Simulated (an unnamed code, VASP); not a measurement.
## Rh: VASP beside the unnamed code

Contents of INCAR:

```
SYSTEM = Rh
  ALGO = Fast
  EDIFF = 1E-6
  ENCUT = 520
  ISIF = 2
  ISMEAR = 0
  LASPH = .True.
  LCHARG = .False.
  LREAL = .False.
  LWAVE = .False.
  NBANDS = 38
  NELM = 80
  PREC = Accurate
  SIGMA = 0.15
```

File KPOINTS:

```
k-points
0
Gamma
  18 18 6
  0 0 0
```

Contents of POSCAR:

```
Rh
1.0
    2.6041000000      0.0000000000      0.0000000000
   -1.3020500000      2.2552167540      0.0000000000
    0.0000000000      0.0000000000      8.4358000000
Rh
4
Direct
    0.0000000000      0.0000000000      0.0000000000
    0.3333333333      0.6666666667      0.2500000000
    0.0000000000      0.0000000000      0.5000000000
    0.6666666667      0.3333333333      0.7500000000
```

Input for the unnamed code:

```yaml
crystal:
  lattice:
    - [2.6041, 0.0, 0.0]
    - [-1.30205, 2.255216754, 0.0]
    - [0.0, 0.0, 8.4358]
  atoms:
    - { symbol: Rh, position: [0.0, 0.0, 0.0] }
    - { symbol: Rh, position: [0.3333333333, 0.6666666667, 0.25] }
    - { symbol: Rh, position: [0.0, 0.0, 0.5] }
    - { symbol: Rh, position: [0.6666666667, 0.3333333333, 0.75] }
basis:
  ecutwfc: 420
kpoints:
  mp_grid: { grid: [18, 18, 6] }
hamiltonian:
  xc: lda
  pseudopotentials: { kind: paw, paw: { folder: soft_1 } }
scf:
  occupations: { method: gaussian, width: 0.15 }
output:
  forces: true
  stress: true
  eigenvalues: true
```

Alike in both runs: task single point; functional LDA; k mesh 18 × 18 × 6; occupations gaussian, width 0.15 eV; no spin polarisation.

|  | VASP | unnamed code |
| --- | --- | --- |
| version | VASP 6.6.1 | unnamed code |
| potentials or method | VASP PAW LDA potentials, release 64 (Rh_pv) | scalar-relativistic, plane waves, PAW |
| plane-wave cutoff (eV) | 520 | 420 |
| valence electrons in the cell | 60 | 68 |

```csv
,VASP,unnamed code,unnamed code less VASP
gap on the k mesh at the Fermi level (eV),none,none,-
pressure (GPa),26.3,25.4,-0.93
"traceless stress, the component that is largest in VASP (GPa)",2.39,2.39,-0.001
```

The unnamed code warns that its potentials were made for another functional, while VASP's fit it. LDA's correlation is that of Perdew and Zunger in VASP and of Perdew and Wang (1992) in the unnamed code. A gap of «none» marks a metal or a gap that the smearing closes. VASP's potentials hold 60 valence electrons a cell and the unnamed code's 68, so a difference there can come from the potentials and not from the codes.

Run times:

|  | VASP | unnamed code |
| --- | --- | --- |
| wall time | not given | 12 s |
| run on | 1 core | 2 threads |
| processor | AMD EPYC 7R43 (Zen 3) | Arm Neoverse N1 |
| launch command | `mpirun -np 1 vasp_std > vasp.out` | `dft run input.yaml --threads 2 --pin off --max-ram 4096MiB --backend cpu --events-out ev --progress --plain --runs-dir out` |

Each time is that of a single run on a host shared with other jobs, which can slow it. A time includes anything else that the run computed. The unnamed code was a development build. These times show the scale of the cost.
